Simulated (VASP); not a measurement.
# ZnS (Immm) in VASP: relaxation of cell and atoms with PBE

Aim: the relaxation of cell and atoms of ZnS with PBE.

All numbers are computed with VASP 6.6.1; they aren't measurements. Logs are shortened: lines on timing, memory, paths and dates and some standing lists are left out, and cuts for length are marked.

## 1. The cell of the first run

It takes space group Immm (No. 71, orthorhombic). Conventional cell: a = 3.618 Å, b = 6.152 Å, c = 6.494 Å, α = 90.00°, β = 90.00°, γ = 90.00°. Within 3.2 Å of Zn (site symmetry m2m) lie 6 S at 2.43 to 2.73 Å and 1 Zn at 2.70 Å. Within 3.2 Å of S (site symmetry mm2) lie 6 Zn at 2.43 to 2.73 Å and 1 S at 3.07 Å.

## 2. Relaxation of cell and atoms, PBE

Contents of INCAR:

```
SYSTEM = ZnS
PREC = Accurate ; ENCUT = 600
EDIFF = 1E-7 ; ISMEAR = 0
SIGMA = 0.1 ; LREAL = .False.
LASPH = .True. ; NELM = 60
ALGO = Fast ; ISIF = 3
LWAVE = .False. ; LCHARG = .False.
GGA = PE ; IBRION = 2
NSW = 100 ; EDIFFG = -0.01
KPAR = 4
```

Contents of KPOINTS:

```
regular mesh
0
Gamma
  14 14 14
  0 0 0
```

Contents of POSCAR:

```
ZnS
1.0
   -1.8089432909      3.0759423868      3.2467514991
    1.8089432909     -3.0759423868      3.2467514991
    1.8089432909      3.0759423868     -3.2467514991
Zn S
2 2
Direct
    0.7195343089      0.0000000000      0.7195343089
    0.2804656911      0.0000000000      0.2804656911
    0.7362042034      0.7362042034      0.0000000000
    0.2637957966      0.2637957966      0.0000000000
```

Potentials or basis: VASP PAW PBE potentials, release 64 (Zn, S).

On the command line:

```
cat potpaw_PBE.64/Zn/POTCAR potpaw_PBE.64/S/POTCAR > POTCAR
mpirun -np 4 vasp_std > vasp.out
```

OUTCAR:

```text
SYSTEM = ZnS
   PREC = Accurate
   ENCUT = 600
   EDIFF = 1E-7
   ISMEAR = 0
   LREAL = .False.
   LASPH = .True.
   NELM = 60
   ISIF = 3
   GGA = PE
   IBRION = 2
   NSW = 100
   EDIFFG = -0.01

 ion  position               nearest neighbor table
   1  0.720  0.000  0.720-   4 2.43   3 2.43   2 2.70   3 2.73   4 2.73   3 2.73   4 2.73
   2  0.280  0.000  0.280-   4 2.43   3 2.43   1 2.70   3 2.73   4 2.73   4 2.73   3 2.73
   3  0.736  0.736  0.000-   2 2.43   1 2.43   1 2.73   2 2.73   1 2.73   2 2.73
   4  0.264  0.264  0.000-   2 2.43   1 2.43   1 2.73   1 2.73   2 2.73   2 2.73

  LATTYP: Found a body centered orthorhombic cell.
 ALAT       =     3.6178865818
 B/A-ratio  =     1.7004084110
 C/A-ratio  =     1.7948332131

  Lattice vectors:

 A1 = (  -1.8089432909,   3.0759423868,   3.2467514991)
 A2 = (   1.8089432909,  -3.0759423868,   3.2467514991)
 A3 = (   1.8089432909,   3.0759423868,  -3.2467514991)

Analysis of symmetry for initial positions (statically):
=====================================================================
 Subroutine PRICEL returns:
 Original cell was already a primitive cell.

 Routine SETGRP: Setting up the symmetry group for a
 body centered orthorhombic supercell.

 Subroutine GETGRP returns: Found  8 space group operations
 (whereof  8 operations were pure point group operations)
 out of a pool of  8 trial point group operations.

The static configuration has the point symmetry D_2h.

Analysis of symmetry for dynamics (positions and initial velocities):
=====================================================================
 Subroutine PRICEL returns:
 Original cell was already a primitive cell.

 Routine SETGRP: Setting up the symmetry group for a
 body centered orthorhombic supercell.

 Subroutine GETGRP returns: Found  8 space group operations
 (whereof  8 operations were pure point group operations)
 out of a pool of  8 trial point group operations.

The dynamic configuration has the point symmetry D_2h.

 Subroutine INISYM returns: Found  8 space group operations
 (whereof  8 operations are pure point group operations),
 and found     1 'primitive' translations

----------------------------------------------------------------------------------------

                                     Primitive cell

  volume of cell :      72.2624

  direct lattice vectors                    reciprocal lattice vectors
    -1.808943291  3.075942387  3.246751499     0.000000000  0.162551809  0.154000083
     1.808943291 -3.075942387  3.246751499     0.276404464  0.000000000  0.154000083
     1.808943291  3.075942387 -3.246751499     0.276404464  0.162551809  0.000000000

  length of vectors
     4.824426670  4.824426670  4.824426670     0.223917655  0.316410261  0.320659505

  position of ions in fractional coordinates (direct lattice)
     0.719534309  0.000000000  0.719534309
     0.280465691  0.000000000  0.280465691
     0.736204203  0.736204203  0.000000000
     0.263795797  0.263795797  0.000000000

  ion indices of the primitive-cell ions
   primitive index   ion index
                 1           1
                 2           2
                 3           3
                 4           4

----------------------------------------------------------------------------------------

 KPOINTS: regular mesh

Automatic generation of k-mesh.
 Grid dimensions read from file:
 generate k-points for:   14   14   14

 Generating k-lattice:

  Cartesian coordinates                     Fractional coordinates (reciprocal lattice)
     0.000000000  0.011610844  0.011000006     0.071428571  0.000000000  0.000000000
     0.019743176  0.000000000  0.011000006     0.000000000  0.071428571 -0.000000000
     0.019743176  0.011610844  0.000000000     0.000000000 -0.000000000  0.071428571

  Length of vectors
     0.015994118  0.022600733  0.022904250

  Shift w.r.t. Gamma in fractional coordinates (k-lattice)
     0.000000000  0.000000000  0.000000000

 Subroutine IBZKPT returns following result:
 ===========================================

 Found    428 irreducible k-points:

 Following reciprocal coordinates:
            Coordinates               Weight
  0.000000  0.000000  0.000000      1.000000
  0.071429 -0.000000  0.000000      4.000000
  0.142857  0.000000 -0.000000      4.000000
  0.214286  0.000000 -0.000000      4.000000
  0.285714  0.000000  0.000000      4.000000
  0.357143  0.000000  0.000000      4.000000
[... 16 lines left out ...]
  0.000000  0.142857 -0.000000      4.000000
  0.071429  0.142857 -0.000000      8.000000
 [... further k-points ...]
   k-points           NKPTS =    428   k-points in BZ     NKDIM =    428   number of bands    NBANDS=     22
   number of dos      NEDOS =    301   number of ions     NIONS =      4
   total plane-waves  NPLWV =  64000
   dimension x,y,z NGX =    40 NGY =   40 NGZ =   40
   dimension x,y,z NGXF=    80 NGYF=   80 NGZF=   80
   ions per type =               2   2
   NGX,Y,Z   is equivalent  to a cutoff of  13.78, 13.78, 13.78 a.u.
   NGXF,Y,Z  is equivalent  to a cutoff of  27.57, 27.57, 27.57 a.u.
 SYSTEM =  ZnS
   PREC   = accura    normal or accurate (medium, high low for compatibility)
   ISTART =      0    job   : 0-new  1-cont  2-samecut
   ICHARG =      2    charge: 1-file 2-atom 10-const
   ISPIN  =      1    spin polarized calculation?
   LNONCOLLINEAR =      F non collinear calculations
   LSORBIT =      F    spin-orbit coupling
   LASPH  =      T    aspherical Exc in radial PAW
   ENCUT  =  600.0 eV  44.10 Ry    6.64 a.u.   9.64  9.64  9.64*2*pi/ulx,y,z
   NELM   =     60;   NELMIN=  2; NELMDL= -5     # of ELM steps
   EDIFF  = 0.1E-06   stopping-criterion for ELM
   LREAL  =      F    real-space projection
   EDIFFG = -.1E-01   stopping-criterion for IOM
   NSW    =    100    number of steps for IOM
   IBRION =      2    ionic relax: 0-MD 1-quasi-New 2-CG
   NFREE  =      1    steps in history (QN), initial steepest desc. (CG)
   ISIF   =      3    stress and relaxation
   ISYM   =      2    0-nonsym 1-usesym 2-fastsym
   POTIM  = 0.5000    time-step for ionic-motion
   TEBEG  =    0.0;   TEEND  =   0.0 temperature during run
   PSTRESS=    0.0 pullay stress
   NELECT =      36.0000    total number of electrons
   NUPDOWN=      -1.0000    fix difference up-down
   EMIN   =  10.00;   EMAX   =-10.00  energy-range for DOS
   EFERMI =   0.00;   METHOD = LEGACY
   ISMEAR =     0;   SIGMA  =   0.10  broadening in eV -4-tet -1-fermi 0-gaus
   EFERMI_NEDOS =   21; number of points for ismear=-14 and -15
   IALGO  =     68    algorithm
   IMIX   =      4    mixing-type and parameters
     AMIX     =   0.40;   BMIX     =  1.00
     AMIX_MAG =   1.60;   BMIX_MAG =  1.00
  volume/ion in A,a.u.               =      18.07       121.91
  Fermi-wavevector in a.u.,A,eV,Ry     =   1.297792  2.452470 22.915787  1.684263
  Thomas-Fermi vector in A             =   2.429161
   LORBIT       =      0    0 simple, 1 ext, 2 COOP (PROOUT), +10 PAW based schemes
   GGA     = PE    functional components
   LHFCALC =     F    Hartree Fock is set to
   AEXX    =    0.0000 exact exchange contribution
   IVDW    =     0    specifies the selected vdW correction
   LEPSILON=     F    determine dielectric tensor
   LRPA    =     F    only Hartree local field effects (RPA)
 conjugate gradient relaxation of ions
 non-spin polarized calculation
 RMM-DIIS sequential band-by-band and
 Gauss-broadening in eV      SIGMA  =   0.10
  energy-cutoff  :      600.00
  volume of cell :       72.26
 maximum number of plane-waves:      2430
   NGX = 19   NGY = 19   NGZ = 19

--------------------------------------- Ionic step        1  -------------------------------------------

 number of electron      35.9999995 magnetization

 Free energy of the ion-electron system (eV)
  ---------------------------------------------------
  ext. energy  EPLUGINS =         0.00000000
  ---------------------------------------------------
  free energy    TOTEN  =       -11.37561412 eV

  energy without entropy =      -11.37246114  energy(sigma->0) =      -11.37403763

------------------------ aborting loop because EDIFF is reached ----------------------------------------

  FORCE on cell =-STRESS in cart. coord.  units (eV):
  Direction    XX          YY          ZZ          XY          YZ          ZX
  --------------------------------------------------------------------------------------
  -------------------------------------------------------------------------------------
  Total        0.0779643     -0.0266093      0.3780430      0.0000000      0.0000000      0.0000000
  in kB        1.7285983     -0.5899718      8.3818443      0.0000000      0.0000000      0.0000000
  external PRESSURE =       3.1734902 kB  Pullay stress =       0.0000000 kB

 VOLUME and BASIS-vectors are now :
 -----------------------------------------------------------------------------
  energy-cutoff  :      600.00
  volume of cell :       72.26
      direct lattice vectors                 reciprocal lattice vectors
    -1.808943291  3.075942387  3.246751499     0.000000000  0.162551809  0.154000083
     1.808943291 -3.075942387  3.246751499     0.276404464  0.000000000  0.154000083
     1.808943291  3.075942387 -3.246751499     0.276404464  0.162551809  0.000000000
[... 191 lines left out ...]
 POSITION                                       TOTAL-FORCE (eV/Angst)
 -----------------------------------------------------------------------------------
      0.00000      4.41787      0.00000         0.000000      0.004018     -0.000000
      0.00000      1.72134      0.00000        -0.000000     -0.004018     -0.000000
      0.00000      0.00000      4.80209        -0.000000     -0.000000     -0.004360
      0.00000      0.00000      1.71885         0.000000      0.000000      0.004360
 -----------------------------------------------------------------------------------
    total drift:                               -0.000000     -0.000000      0.000000

  FREE ENERGIE OF THE ION-ELECTRON SYSTEM (eV)
  ---------------------------------------------------
  free  energy   TOTEN  =       -11.3765695892 eV

  energy  without entropy=      -11.3733991926  energy(sigma->0) =      -11.37498439

--------------------------------------- Ionic step        7  -------------------------------------------

 number of electron      35.9999996 magnetization

 Free energy of the ion-electron system (eV)
  ---------------------------------------------------
  ext. energy  EPLUGINS =         0.00000000
  ---------------------------------------------------
  free energy    TOTEN  =       -11.37657183 eV

  energy without entropy =      -11.37340354  energy(sigma->0) =      -11.37498769

 E-fermi :   3.5458     XC(G=0): -10.2628

 val. band max:        3.5447115067   @ k =   0.0000   0.0000   0.0000
 cond. band min:       3.5477325179   @ k =  -0.2143   0.2143   0.0714
 fundamental gap:      0.0030210113
 Fermi energy:         3.5458068783

 k-point     1 :       0.0000    0.0000    0.0000
  band No.  band energies     occupation
      1     -10.3397      2.00000
      2      -8.2444      2.00000
      3      -3.7082      2.00000
      4      -3.5360      2.00000
      5      -3.4408      2.00000
      6      -3.4231      2.00000
[... 14 lines left out ...]
     21       8.8047      0.00000
     22       9.1227      0.00000
[... 552 lines left out ...]
  band No.  band energies     occupation
      1     -10.0955      2.00000
      2      -8.3173      2.00000
      3      -3.7176      2.00000
      4      -3.5603      2.00000
      5      -3.4753      2.00000
      6      -3.3892      2.00000
[... 14 lines left out ...]
     21       7.7198      0.00000
     22       8.8383      0.00000

 [... further k-points ...]

------------------------ aborting loop because EDIFF is reached ----------------------------------------

  FORCE on cell =-STRESS in cart. coord.  units (eV):
  Direction    XX          YY          ZZ          XY          YZ          ZX
  --------------------------------------------------------------------------------------
  -------------------------------------------------------------------------------------
  Total        0.0279664      0.0169176      0.0068365      0.0000000      0.0000000      0.0000000
  in kB        0.6174606      0.3735174      0.1509415      0.0000000      0.0000000      0.0000000
  external PRESSURE =       0.3806398 kB  Pullay stress =       0.0000000 kB

 VOLUME and BASIS-vectors are now :
 -----------------------------------------------------------------------------
  energy-cutoff  :      600.00
  volume of cell :       72.57
      direct lattice vectors                 reciprocal lattice vectors
    -1.812997053  3.068931051  3.260571110     0.000000000  0.162923178  0.153347369
     1.812997053 -3.068931051  3.260571110     0.275786438  0.000000000  0.153347369
     1.812997053  3.068931051 -3.260571110     0.275786438  0.162923178  0.000000000

 POSITION                                       TOTAL-FORCE (eV/Angst)
 -----------------------------------------------------------------------------------
      0.00000      4.41698      0.00000        -0.000000      0.003725      0.000000
      1.81300     -1.34805      3.26057         0.000000     -0.003725      0.000000
      0.00000      0.00000      4.80233         0.000000     -0.000000     -0.005729
      0.00000      0.00000      1.71881        -0.000000     -0.000000      0.005729
 -----------------------------------------------------------------------------------
    total drift:                               -0.000000     -0.000000      0.000000

  FREE ENERGIE OF THE ION-ELECTRON SYSTEM (eV)
  ---------------------------------------------------
  free  energy   TOTEN  =       -11.3765718264 eV

  energy  without entropy=      -11.3734035437  energy(sigma->0) =      -11.37498769

 reached required accuracy - stopping structural energy minimisation
```

Wall time 27 min (4 MPI ranks of Oxide Virtual Turin-like, shared host); peak memory 0.8 GiB.

Results:

```yaml
Free_energy: -11.3766 eV
Relaxed_volume: 18.14 Å³/atom
Relaxed_cell: a = 4.831 Å, b = 4.831 Å, c = 4.831 Å, α = 135.91°, β = 101.12°, γ = 95.10°
Space_group_after_relaxing_to_0.1_Å: Immm (No. 71)
Energy_gained_by_relaxing: 0.2 meV/atom
Ionic_steps: 7
Pressure_after_relaxing: 0.0 GPa
Largest_force_after_relaxing: 0.006 eV/Å
Band_gap_on_the_k_mesh: zero (bands 18 and 19 overlap by 1.04 eV)
```

Forces in eV/Å, atoms in the order of the input:
```
Zn   0.000  0.004  0.000
Zn   0.000 -0.004  0.000
S    0.000  0.000 -0.006
S    0.000  0.000  0.006
```

Step by step:
```
step  energy change (eV)  largest force (eV/Å)  pressure (GPa)  volume (Å³)
   1              0.0000                0.0139            0.32        72.26
   2             -0.0008                0.0105           -0.09        72.64
   3             -0.0008                0.0090           -0.07        72.60
   4             -0.0008                0.0091           -0.02        72.59
   5             -0.0009                0.0060           -0.01        72.58
   6             -0.0010                0.0044            0.06        72.57
   7             -0.0010                0.0057            0.04        72.57
```

Final structure:
```cif
data_structure
_symmetry_space_group_name_H-M 'P 1'
_symmetry_Int_Tables_number 1
_cell_length_a 4.8308
_cell_length_b 4.8308
_cell_length_c 4.8308
_cell_angle_alpha 135.914
_cell_angle_beta 101.118
_cell_angle_gamma 95.099
_cell_volume 72.57
loop_
_atom_site_label
_atom_site_type_symbol
_atom_site_fract_x
_atom_site_fract_y
_atom_site_fract_z
_atom_site_occupancy
Zn1 Zn 0.71963 0.00000 0.71963 1
Zn2 Zn 0.28037 0.00000 0.28037 1
S1 S 0.73642 0.73642 0.00000 1
S2 S 0.26358 0.26358 0.00000 1
```
